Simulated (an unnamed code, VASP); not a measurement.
## Two plane-wave programs on Ru

```
CELL_PARAMETERS angstrom
5.39519 0.00000 0.00000
-2.69759 4.67237 0.00000
0.00000 0.00000 24.90834
ATOMIC_POSITIONS crystal
Ru 0.33333 0.16667 0.32118
Ru 0.33333 0.66667 0.32118
Ru 0.83333 0.16667 0.32118
Ru 0.83333 0.66667 0.32118
Ru 0.16667 0.33333 0.40681
Ru 0.16667 0.83333 0.40681
Ru 0.66667 0.33333 0.40681
Ru 0.66667 0.83333 0.40681
Ru 0.33692 0.16846 0.49274
Ru 0.33333 0.66667 0.49062
Ru 0.83154 0.16846 0.49274
Ru 0.83154 0.66308 0.49274
Ru 0.16886 0.33765 0.57669
Ru 0.16880 0.83114 0.57669
Ru 0.66667 0.33333 0.57658
Ru 0.66235 0.83120 0.57669
```

Alike in both runs: task single point; functional PBE; dispersion D3(BJ); k mesh 4 × 4 × 1; occupations gaussian, width 0.1 eV; no spin polarisation.

```csv
,VASP,unnamed code
version,VASP 6.6.1,unnamed code
potentials or method,"VASP PAW PBE potentials, release 64 (Ru_pv)","scalar-relativistic, plane waves, PAW"
plane-wave cutoff (eV),520,420
valence electrons in the cell,224,256
```

|  | VASP | unnamed code | unnamed code less VASP |
| --- | --- | --- | --- |
| gap on the k mesh at the Fermi level (eV) | none | none | - |
| rms of the force components (eV/Å) | 0.345 | 0.346 | +0.0010 |

Atom by atom the forces differ by 0.004 eV/Å (rms over components). A gap of «none» marks a metal or a gap that the smearing closes. VASP's potentials hold 224 valence electrons a cell and the unnamed code's 256, so a difference there can come from the potentials and not from the codes.

How long it took:

- unnamed code: 9.3 s of wall time on 8 threads of an Intel Xeon at 2.5 GHz (Skylake/Cascade Lake), started by `dft run input.yaml --threads 8 --pin off --max-ram 20480MiB --backend cpu --events-out ev --progress --plain --runs-dir out`.

Each time is that of a single run on a shared host, so it is rough. A run may also have computed things that aren't shown. The unnamed code was a development build.
